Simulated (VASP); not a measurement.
# CsRe3 (P4/mmm) in VASP: a series of runs

The runs below take CsRe3 through single point, relaxation of cell and atoms, with PBE.

Everything below comes from runs of VASP 6.6.1. Logs are shortened: lines on timing, memory, paths and dates and some standing lists are left out, and cuts for length are marked.

## Step 1: The cell of the first run

The structure is tetragonal, space group P4/mmm (No. 123). Conventional cell: a = 4.863 Å, b = 4.863 Å, c = 3.013 Å, α = 90.00°, β = 90.00°, γ = 90.00°. Cs (site symmetry 4/mmm) has 12 Re at 2.86 to 3.44 Å and 2 Cs at 3.01 Å within 3.8 Å. Re (site symmetry mmm) has 4 Cs at 2.86 Å and 10 Re at 2.86 to 3.44 Å within 3.8 Å. Re (site symmetry 4/mmm) has 10 Re at 2.86 to 3.01 Å and 4 Cs at 3.44 Å within 3.8 Å.

## Step 2: Single point, PBE

Contents of INCAR:

```
SYSTEM = CsRe3
ALGO = Normal ; EDIFF = 1E-6
ENCUT = 520 ; GGA = PE
ISIF = 2 ; ISMEAR = 0
LASPH = .TRUE. ; LCHARG = .TRUE.
LELF = .TRUE. ; LREAL = .FALSE.
LVHAR = .TRUE. ; LWAVE = .FALSE.
NBANDS = 23 ; NELM = 60
PREC = Accurate ; SIGMA = 0.1
```

Contents of KPOINTS:

```
k-points
0
G
  4 4 4
  0 0 0
```

Contents of POSCAR:

```
CsRe3
1.0
    4.8634506972      0.0000000000      0.0000000000
    0.0000000000      4.8634506972      0.0000000000
    0.0000000000      0.0000000000      3.0129698303
Cs Re
1 3
Direct
    0.0000000000      0.0000000000      0.0000000000
    0.0000000000      0.5000000000      0.5000000000
    0.5000000000      0.0000000000      0.5000000000
    0.5000000000      0.5000000000      0.0000000000
```

Potentials or basis: VASP PAW PBE potentials, release 64 (Cs_sv, Re).

The run is started by

```console
> cat potpaw_PBE.64/Cs_sv/POTCAR potpaw_PBE.64/Re/POTCAR > POTCAR
> mpirun -np 1 vasp_std > vasp.out
```

OUTCAR:

```text
SYSTEM = CsRe3
   EDIFF = 1E-6
   ENCUT = 520
   GGA = PE
   ISIF = 2
   ISMEAR = 0
   LASPH = .TRUE.
   LREAL = .FALSE.
   NELM = 60
   PREC = Accurate

 ion  position               nearest neighbor table
   1  0.000  0.000  0.000-   2 2.86   3 2.86   2 2.86   3 2.86   2 2.86   2 2.86   3 2.86   3 2.86

   2  0.000  0.500  0.500-   1 2.86   4 2.86   1 2.86   4 2.86   1 2.86   1 2.86   4 2.86   4 2.86
                             3 3.44   3 3.44   3 3.44   3 3.44
   3  0.500  0.000  0.500-   1 2.86   4 2.86   1 2.86   4 2.86   4 2.86   4 2.86   1 2.86   1 2.86
                             2 3.44   2 3.44   2 3.44   2 3.44
   4  0.500  0.500  0.000-   2 2.86   3 2.86   2 2.86   3 2.86   3 2.86   3 2.86   2 2.86   2 2.86

  LATTYP: Found a simple tetragonal cell.
 ALAT       =     4.8634506972
 C/A-ratio  =     0.6195127735

  Lattice vectors:

 A1 = (   4.8634506972,   0.0000000000,   0.0000000000)
 A2 = (   0.0000000000,   4.8634506972,   0.0000000000)
 A3 = (   0.0000000000,   0.0000000000,   3.0129698303)

Analysis of symmetry for initial positions (statically):
=====================================================================
 Subroutine PRICEL returns:
 Original cell was already a primitive cell.

 Routine SETGRP: Setting up the symmetry group for a
 simple tetragonal supercell.

 Subroutine GETGRP returns: Found 16 space group operations
 (whereof 16 operations were pure point group operations)
 out of a pool of 16 trial point group operations.

The static configuration has the point symmetry D_4h.

Analysis of symmetry for dynamics (positions and initial velocities):
=====================================================================
 Subroutine PRICEL returns:
 Original cell was already a primitive cell.

 Routine SETGRP: Setting up the symmetry group for a
 simple tetragonal supercell.

 Subroutine GETGRP returns: Found 16 space group operations
 (whereof 16 operations were pure point group operations)
 out of a pool of 16 trial point group operations.

The dynamic configuration has the point symmetry D_4h.

 Subroutine INISYM returns: Found 16 space group operations
 (whereof 16 operations are pure point group operations),
 and found     1 'primitive' translations

----------------------------------------------------------------------------------------

                                     Primitive cell

  volume of cell :      71.2662

  direct lattice vectors                    reciprocal lattice vectors
     4.863450697  0.000000000  0.000000000     0.205615326  0.000000000  0.000000000
     0.000000000  4.863450697  0.000000000     0.000000000  0.205615326  0.000000000
     0.000000000  0.000000000  3.012969830     0.000000000  0.000000000  0.331898444

  length of vectors
     4.863450697  4.863450697  3.012969830     0.205615326  0.205615326  0.331898444

  position of ions in fractional coordinates (direct lattice)
     0.000000000  0.000000000  0.000000000
     0.000000000  0.500000000  0.500000000
     0.500000000  0.000000000  0.500000000
     0.500000000  0.500000000  0.000000000

  ion indices of the primitive-cell ions
   primitive index   ion index
                 1           1
                 2           2
                 3           3
                 4           4

----------------------------------------------------------------------------------------

 KPOINTS: k-points

Automatic generation of k-mesh.
 Grid dimensions read from file:
 generate k-points for:    4    4    4

 Generating k-lattice:

  Cartesian coordinates                     Fractional coordinates (reciprocal lattice)
     0.051403831  0.000000000  0.000000000     0.250000000  0.000000000  0.000000000
     0.000000000  0.051403831  0.000000000     0.000000000  0.250000000  0.000000000
     0.000000000  0.000000000  0.082974611     0.000000000  0.000000000  0.250000000

  Length of vectors
     0.051403831  0.051403831  0.082974611

  Shift w.r.t. Gamma in fractional coordinates (k-lattice)
     0.000000000  0.000000000  0.000000000

 Subroutine IBZKPT returns following result:
 ===========================================

 Found     18 irreducible k-points:

 Following reciprocal coordinates:
            Coordinates               Weight
  0.000000  0.000000  0.000000      1.000000
  0.250000  0.000000  0.000000      4.000000
  0.500000  0.000000  0.000000      2.000000
  0.250000  0.250000  0.000000      4.000000
  0.500000  0.250000  0.000000      4.000000
  0.500000  0.500000  0.000000      1.000000
[... 10 lines left out ...]
  0.500000  0.250000  0.500000      4.000000
  0.500000  0.500000  0.500000      1.000000
   k-points           NKPTS =     18   k-points in BZ     NKDIM =     18   number of bands    NBANDS=     23
   number of dos      NEDOS =    301   number of ions     NIONS =      4
   total plane-waves  NPLWV =  31104
   dimension x,y,z NGX =    36 NGY =   36 NGZ =   24
   dimension x,y,z NGXF=    72 NGYF=   72 NGZF=   48
[... 24 lines left out ...]
   NELECT =      30.0000    total number of electrons
   NUPDOWN=      -1.0000    fix difference up-down
   EMIN   =  10.00;   EMAX   =-10.00  energy-range for DOS
   EFERMI =   0.00;   METHOD = LEGACY
   ISMEAR =     0;   SIGMA  =   0.10  broadening in eV -4-tet -1-fermi 0-gaus
   EFERMI_NEDOS =   21; number of points for ismear=-14 and -15
   IALGO  =     38    algorithm
   IMIX   =      4    mixing-type and parameters
     AMIX     =   0.40;   BMIX     =  1.00
     AMIX_MAG =   1.60;   BMIX_MAG =  1.00
  volume/ion in A,a.u.               =      17.82       120.23
  Fermi-wavevector in a.u.,A,eV,Ry     =   1.226932  2.318566 20.481709  1.505363
  Thomas-Fermi vector in A             =   2.361915
   LORBIT       =      0    0 simple, 1 ext, 2 COOP (PROOUT), +10 PAW based schemes
   GGA     = PE    functional components
   LHFCALC =     F    Hartree Fock is set to
   AEXX    =    0.0000 exact exchange contribution
   IVDW    =     0    specifies the selected vdW correction
   LEPSILON=     F    determine dielectric tensor
   LRPA    =     F    only Hartree local field effects (RPA)
 non-spin polarized calculation
 Gauss-broadening in eV      SIGMA  =   0.10
  energy-cutoff  :      520.00
  volume of cell :       71.27
 maximum number of plane-waves:      1946
   NGX = 19   NGY = 19   NGZ = 11

 number of electron      30.0000000 magnetization

 Free energy of the ion-electron system (eV)
  ---------------------------------------------------
  ext. energy  EPLUGINS =         0.00000000
  ---------------------------------------------------
  free energy    TOTEN  =       -28.93071009 eV

  energy without entropy =      -28.91602170  energy(sigma->0) =      -28.92336590

 E-fermi :   7.2328     XC(G=0): -12.7766

 val. band max:        7.2306364461   @ k =   0.5000   0.5000   0.0000
 cond. band min:       7.2959081047   @ k =   0.5000   0.0000   0.5000
 fundamental gap:      0.0652716586
 Fermi energy:         7.2328311209

 k-point     1 :       0.0000    0.0000    0.0000
  band No.  band energies     occupation
      1     -16.0739      2.00000
      2      -3.0561      2.00000
      3      -3.0561      2.00000
      4      -0.6051      2.00000
      5       0.6072      2.00000
      6       1.4626      2.00000
[... 15 lines left out ...]
     22      10.3170      0.00000
     23      12.1771      0.00000

 k-point     2 :       0.2500    0.0000    0.0000
  band No.  band energies     occupation
      1     -16.0146      2.00000
      2      -3.8873      2.00000
      3      -3.1577      2.00000
      4       0.1923      2.00000
      5       0.4365      2.00000
      6       1.9492      2.00000
[... 15 lines left out ...]
     22      10.3164      0.00000
     23      11.6916      0.00000

 k-point     3 :       0.5000    0.0000    0.0000
  band No.  band energies     occupation
      1     -15.9537      2.00000
      2      -4.4830      2.00000
      3      -3.2508      2.00000
      4       0.2844      2.00000
      5       1.1203      2.00000
      6       2.1729      2.00000
[... 15 lines left out ...]
     22      10.4133      0.00000
     23      11.0882      0.00000
[... 339 lines left out ...]
 k-point    17 :       0.5000    0.2500    0.5000
  band No.  band energies     occupation
      1     -14.7096      2.00000
      2      -5.4018      2.00000
      3      -2.5747      2.00000
      4      -2.3017      2.00000
      5       2.0790      2.00000
      6       2.0832      2.00000
[... 15 lines left out ...]
     22      12.0130      0.00000
     23      12.4173      0.00000

 k-point    18 :       0.5000    0.5000    0.5000
  band No.  band energies     occupation
      1     -14.7386      2.00000
      2      -5.1846      2.00000
      3      -2.1486      2.00000
      4      -2.1486      2.00000
      5       1.5434      2.00000
      6       1.5865      2.00000
[... 15 lines left out ...]
     22      10.8475      0.00000
     23      12.6770      0.00000

------------------------ aborting loop because EDIFF is reached ----------------------------------------

  FORCE on cell =-STRESS in cart. coord.  units (eV):
  Direction    XX          YY          ZZ          XY          YZ          ZX
  --------------------------------------------------------------------------------------
  -------------------------------------------------------------------------------------
  Total        1.2086969      1.2086969      0.9172288      0.0000000     -0.0000000      0.0000000
  in kB       27.1734110     27.1734110     20.6207491      0.0000000     -0.0000000      0.0000000
  external PRESSURE =      24.9891904 kB  Pullay stress =       0.0000000 kB

 VOLUME and BASIS-vectors are now :
 -----------------------------------------------------------------------------
  energy-cutoff  :      520.00
  volume of cell :       71.27
      direct lattice vectors                 reciprocal lattice vectors
     4.863450697  0.000000000  0.000000000     0.205615326  0.000000000  0.000000000
     0.000000000  4.863450697  0.000000000     0.000000000  0.205615326  0.000000000
     0.000000000  0.000000000  3.012969830     0.000000000  0.000000000  0.331898444

 POSITION                                       TOTAL-FORCE (eV/Angst)
 -----------------------------------------------------------------------------------
      0.00000      0.00000      0.00000         0.000000      0.000000      0.000000
      0.00000      2.43173      1.50648         0.000000      0.000000      0.000000
      2.43173      0.00000      1.50648         0.000000      0.000000      0.000000
      2.43173      2.43173      0.00000         0.000000      0.000000      0.000000
 -----------------------------------------------------------------------------------
    total drift:                                0.000000      0.000000      0.000000

  FREE ENERGIE OF THE ION-ELECTRON SYSTEM (eV)
  ---------------------------------------------------
  free  energy   TOTEN  =       -28.9307100893 eV

  energy  without entropy=      -28.9160217007  energy(sigma->0) =      -28.92336590
```

It used 55 s of CPU time on 1 thread of Intel Xeon 8259CL, with other jobs on the host.

What came out:

```
Free energy            : -28.9307 eV
Pressure               : 2.5 GPa
Band gap on the k mesh : zero (bands 15 and 16 overlap by 1.00 eV)
```

Levels at points of the mesh, in eV from the Fermi level:
| k point | band 13 | band 14 | band 15 | band 16 | band 17 | band 18 |
| --- | --- | --- | --- | --- | --- | --- |
| (0.00, 0.00, 0.00) | -0.45 | -0.45 | -0.21 | -0.14 | 0.58 | 1.23 |
| (0.50, 0.00, 0.00) | -1.56 | -0.81 | -0.76 | -0.13 | -0.09 | 0.81 |
| (0.50, 0.50, 0.00) | -0.49 | 0.00 | 0.00 | 0.12 | 0.22 | 0.22 |
| (0.00, 0.00, 0.50) | -1.50 | -0.58 | 0.78 | 0.78 | 0.83 | 0.91 |
| (0.50, 0.00, 0.50) | -1.31 | -0.58 | 0.06 | 0.44 | 0.73 | 0.98 |
| (0.50, 0.50, 0.50) | 0.14 | 0.54 | 0.54 | 0.99 | 2.39 | 2.55 |

Caveat: the k points lie up to 0.52 Å⁻¹ apart, too coarse for converged energies and pressures of a metal; spin-orbit coupling is left out, which moves the levels of the heavy elements.

## Step 3: Single point, PBE

Contents of INCAR:

```
  PREC = Accurate
  ENCUT = 520
  EDIFF = 1E-7
  ISMEAR = 0
  SIGMA = 0.1
  LREAL = False
  LASPH = True
  NELM = 80
  ALGO = Fast
  ISIF = 2
  LWAVE = False
  LCHARG = False
  GGA = PE
  NBANDS = 23
```

Contents of KPOINTS:

```
regular mesh
0
Gamma
  4 4 6
```

Contents of POSCAR:

```
CsRe3
1.0
    4.9168289108      0.0000000000      0.0000000000
    0.0000000000      4.9168289108      0.0000000000
    0.0000000000      0.0000000000      2.9486153031
Cs Re
1 3
Direct
    0.0000000000      0.0000000000      0.0000000000
    0.0000000000      0.5000000000      0.5000000000
    0.5000000000      0.0000000000      0.5000000000
    0.5000000000      0.5000000000      0.0000000000
```

Potentials or basis: VASP PAW PBE potentials, release 64 (Cs_sv, Re).

The run is started by

```console
> cat potpaw_PBE.64/Cs_sv/POTCAR potpaw_PBE.64/Re/POTCAR > POTCAR
> mpirun -np 1 vasp_std > vasp.out
```

It took 2.9 min on 1 thread of Intel Xeon 8259CL, shared host; peak memory 0.2 GiB.

It converged, with:

* Free energy: -28.8347 eV
* Pressure: 2.3 GPa
* Band gap on the k mesh: zero (bands 15 and 16 overlap by 1.11 eV)

Stress tensor (GPa, compression positive):
```
1.93 0.00 0.00
0.00 1.93 0.00
0.00 0.00 3.01
```

Levels at points of the mesh, in eV from the Fermi level:
```csv
k point,band 12,band 13,band 14,band 15,band 16,band 17,band 18,band 19
"(0.00, 0.00, 0.00)",-1.85,-0.46,-0.35,-0.23,-0.23,0.46,1.32,1.83
"(0.50, 0.00, 0.00)",-1.64,-1.57,-1.01,-0.51,0.14,0.16,0.96,1.04
"(0.50, 0.50, 0.00)",-1.48,-0.21,0.12,0.12,0.28,0.31,0.31,0.64
"(0.00, 0.00, 0.50)",-1.96,-1.36,-0.66,0.59,0.59,0.75,0.79,1.27
"(0.50, 0.00, 0.50)",-2.23,-1.26,-0.57,0.03,0.30,0.84,0.85,2.88
"(0.50, 0.50, 0.50)",-3.04,0.33,0.46,0.46,0.97,2.79,2.88,2.88
```

Caveat: spin-orbit coupling is left out, which moves the levels of the heavy elements.

## Step 4: Relaxation of cell and atoms, PBE

Contents of INCAR:

```
SYSTEM = CsRe3
PREC = Accurate ; ENCUT = 600
EDIFF = 1E-7 ; ISMEAR = 0
SIGMA = 0.1 ; LREAL = .False.
LASPH = .True. ; NELM = 80
ALGO = Normal ; ISIF = 3
LWAVE = .False. ; LCHARG = .False.
GGA = PE ; IBRION = 2
NSW = 90 ; EDIFFG = -0.04
```

Contents of KPOINTS:

```
regular mesh
0
Gamma
  4 4 6
  0 0 0
```

Contents of POSCAR:

```
CsRe3
1.0
    4.8634506972      0.0000000000      0.0000000000
    0.0000000000      4.8634506972      0.0000000000
    0.0000000000      0.0000000000      3.0129698303
Cs Re
1 3
Direct
    0.0000000000      0.0000000000      0.0000000000
    0.0000000000      0.5000000000      0.5000000000
    0.5000000000      0.0000000000      0.5000000000
    0.5000000000      0.5000000000      0.0000000000
```

The run is started by

```console
> cat potpaw_PBE.64/Cs_sv/POTCAR potpaw_PBE.64/Re/POTCAR > POTCAR
> mpirun -np 1 vasp_std > vasp.out
```

Run time: 8.3 min. Hardware: 1 thread of Intel Xeon 8259CL, shared host; peak memory 0.22 GiB.

Results (log left out):

* Free energy: -28.8435 eV
* Relaxed volume: 18.05 Å³/atom
* Relaxed cell: a = 4.933 Å, b = 4.933 Å, c = 2.966 Å, α = 90.00°, β = 90.00°, γ = 90.00°
* Space group after relaxing (to 0.1 Å): P4/mmm (No. 123)
* Energy gained by relaxing: 3.2 meV/atom
* Ionic steps: 7
* Pressure after relaxing: -0.1 GPa
* Band gap on the k mesh: zero (bands 15 and 16 overlap by 1.06 eV)

Stress tensor (GPa, compression positive):
```
-0.16  0.00  0.00
 0.00 -0.16  0.00
 0.00  0.00  0.04
```

The path:
| step | energy change (eV) | largest force (eV/Å) | pressure (GPa) | volume (Å³) |
| --- | --- | --- | --- | --- |
| 1 | 0.0000 | 0.0000 | 1.67 | 71.27 |
| 2 | 0.0052 | 0.0000 | -3.02 | 73.20 |
| 3 | -0.0046 | 0.0000 | -0.30 | 72.04 |
| 4 | -0.0088 | 0.0000 | -0.26 | 72.09 |
| 5 | -0.0098 | 0.0000 | 0.06 | 72.23 |
| 6 | -0.0125 | 0.0000 | -0.16 | 72.16 |
| 7 | -0.0128 | 0.0000 | -0.09 | 72.19 |

Final structure:
```
Cs Re
1.0
     4.93334    0.00000    0.00000
     0.00000    4.93334    0.00000
     0.00000    0.00000    2.96601
Cs Re
1 3
Cartesian
  0.0000 0.0000 0.0000
  0.0000 2.4667 1.4830
  2.4667 0.0000 1.4830
  2.4667 2.4667 0.0000
```

Levels at points of the mesh, in eV from the Fermi level:
```tsv
k point	band 11	band 12	band 13	band 14	band 15	band 16	band 17	band 18	band 19
(0.00, 0.00, 0.00)	-1.83	-1.83	-0.43	-0.33	-0.24	-0.24	0.46	1.30	1.82
(0.50, 0.00, 0.00)	-1.65	-1.63	-1.55	-0.97	-0.51	0.11	0.14	0.93	1.03
(0.50, 0.50, 0.00)	-2.03	-1.45	-0.22	0.13	0.13	0.27	0.28	0.28	0.62
(0.00, 0.00, 0.50)	-2.52	-1.94	-1.32	-0.63	0.57	0.57	0.74	0.76	1.31
(0.50, 0.00, 0.50)	-2.26	-2.20	-1.25	-0.56	0.04	0.30	0.83	0.83	2.81
(0.50, 0.50, 0.50)	-3.21	-2.96	0.32	0.46	0.46	0.96	2.71	2.80	2.80
```

Caveat: spin-orbit coupling is left out, which moves the levels of the heavy elements.

## Step 5: Single point, PBE

Contents of INCAR:

```
PREC = Accurate ; ENCUT = 520
EDIFF = 1E-6 ; ISMEAR = 0
SIGMA = 0.1 ; LREAL = False
LASPH = True ; NELM = 80
ALGO = Fast ; ISIF = 2
LWAVE = False ; LCHARG = False
GGA = PE ; NBANDS = 23
```

Contents of KPOINTS:

```
regular mesh
0
Gamma
  10 10 16
```

Contents of POSCAR:

```
CsRe3
1.0
    4.8854103717      0.0000000000      0.0000000000
    0.0000000000      4.8854103717      0.0000000000
    0.0000000000      0.0000000000      2.9822733025
Cs Re
1 3
Direct
    0.0000000000      0.0000000000      0.0000000000
    0.0000000000      0.5000000000      0.5000000000
    0.5000000000      0.0000000000      0.5000000000
    0.5000000000      0.5000000000      0.0000000000
```

The run is started by

```console
> cat potpaw_PBE.64/Cs_sv/POTCAR potpaw_PBE.64/Re/POTCAR > POTCAR
> mpirun -np 1 vasp_std > vasp.out
```

Wall time 9.4 min (1 thread of Intel Xeon 8259CL, shared host); peak memory 0.39 GiB.

The run converged. Its results:

| Item | Value |
| --- | --- |
| Free energy | -28.8546 eV |
| Pressure | 2.3 GPa |
| Band gap on the k mesh | zero (bands 15 and 16 overlap by 1.32 eV) |

Stress tensor (GPa, compression positive):
```
2.23 0.00 0.00
0.00 2.23 0.00
0.00 0.00 2.39
```

Levels at points of the mesh, in eV from the Fermi level:
| k point | band 11 | band 12 | band 13 | band 14 | band 15 | band 16 | band 17 | band 18 | band 19 | band 20 |
| --- | --- | --- | --- | --- | --- | --- | --- | --- | --- | --- |
| (0.00, 0.00, 0.00) | -2.03 | -2.03 | -0.37 | -0.37 | -0.33 | -0.21 | 0.52 | 1.28 | 1.93 | 1.93 |
| (0.50, 0.00, 0.00) | -1.81 | -1.65 | -1.60 | -0.87 | -0.67 | 0.02 | 0.04 | 0.88 | 1.02 | 1.73 |
| (0.50, 0.50, 0.00) | -2.07 | -1.48 | -0.35 | 0.17 | 0.18 | 0.18 | 0.18 | 0.18 | 0.56 | 1.00 |
| (0.00, 0.00, 0.50) | -2.53 | -2.05 | -1.44 | -0.63 | 0.68 | 0.68 | 0.79 | 0.83 | 1.34 | 1.34 |
| (0.50, 0.00, 0.50) | -2.35 | -2.27 | -1.28 | -0.57 | 0.06 | 0.35 | 0.77 | 0.90 | 2.75 | 2.84 |
| (0.50, 0.50, 0.50) | -3.25 | -2.99 | 0.27 | 0.50 | 0.50 | 0.98 | 2.63 | 2.73 | 2.73 | 3.55 |

Caveat: spin-orbit coupling is left out, which moves the levels of the heavy elements.

## Step 6: Overview

```tsv
task	cell	k mesh	cutoff (eV)	gap on the mesh (eV)	pressure (GPa)
single point	a = 4.863, b = 4.863, c = 3.013 Å, 4 atoms	4 × 4 × 4	520	none	2.5
single point	a = 4.917, b = 4.917, c = 2.949 Å, 4 atoms	4 × 4 × 6	520	none	2.3
relaxation of cell and atoms	relaxed from a = 4.863, b = 4.863, c = 3.013 Å, 4 atoms	4 × 4 × 6	600	none	-0.1
single point	a = 4.885, b = 4.885, c = 2.982 Å, 4 atoms	10 × 10 × 16	520	none	2.3
```

Alike in all rows: level PBE; potentials or basis VASP PAW PBE potentials, release 64 (Cs_sv, Re); no spin polarisation; smearing gaussian 0.1 eV.

Caveats: some runs use coarse meshes; spin-orbit coupling is left out, which moves the levels of the heavy elements.

Total energies depend on the potentials used, so only differences within one code and one set of settings carry meaning.

The gap in the log of VASP goes by the Fermi energy; the results here count the filled bands.